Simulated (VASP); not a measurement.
A run of VASP 6.6.1:

File INCAR:

```
SYSTEM = TaAs
ALGO = Normal
EDIFF = 1E-6
ENCUT = 520
GGA = CA
ISIF = 2
ISMEAR = -1
LASPH = .True.
LCHARG = .False.
LDAU = .True.
LDAUJ = 0 0
LDAUL = 2 -1
LDAUPRINT = 1
LDAUTYPE = 2
LDAUU = 2 0
LMAXMIX = 4
LREAL = .False.
LWAVE = .False.
NBANDS = 24
NELM = 150
PREC = Accurate
SIGMA = 0.05
```

Contents of KPOINTS:

```
k-points
0
Gamma
  11 11 11
  0 0 0
```

The input POSCAR:

```
TaAs
1.0
   -1.7218133622      1.7218133622      5.8679415361
    1.7218133622     -1.7218133622      5.8679415361
    1.7218133622      1.7218133622     -5.8679415361
Ta As
2 2
Direct
    0.4999673000      0.4999673000      0.0000000000
    0.2499673000      0.7499673000      0.5000000000
    0.0826321200      0.0826321200      0.0000000000
    0.8326321200      0.3326321200      0.5000000000
```

Potentials or basis: VASP PAW LDA potentials, release 64 (Ta_pv, As).

Run with:

```bash
$ cat potpaw_LDA.64/Ta_pv/POTCAR potpaw_LDA.64/As/POTCAR > POTCAR
$ mpirun -np 1 vasp_std > vasp.out
```

Hardware: 1 thread of Intel(R) Xeon(R) Platinum 8488C (Sapphire Rapids) (shared host).

Problem. Estimate the wall time of this run.

Solution. Wall time 4.2 min on 1 thread of Intel(R) Xeon(R) Platinum 8488C (Sapphire Rapids), on a shared host, peak memory 0.39 GiB. Counts: scf iterations 13, k points 126.
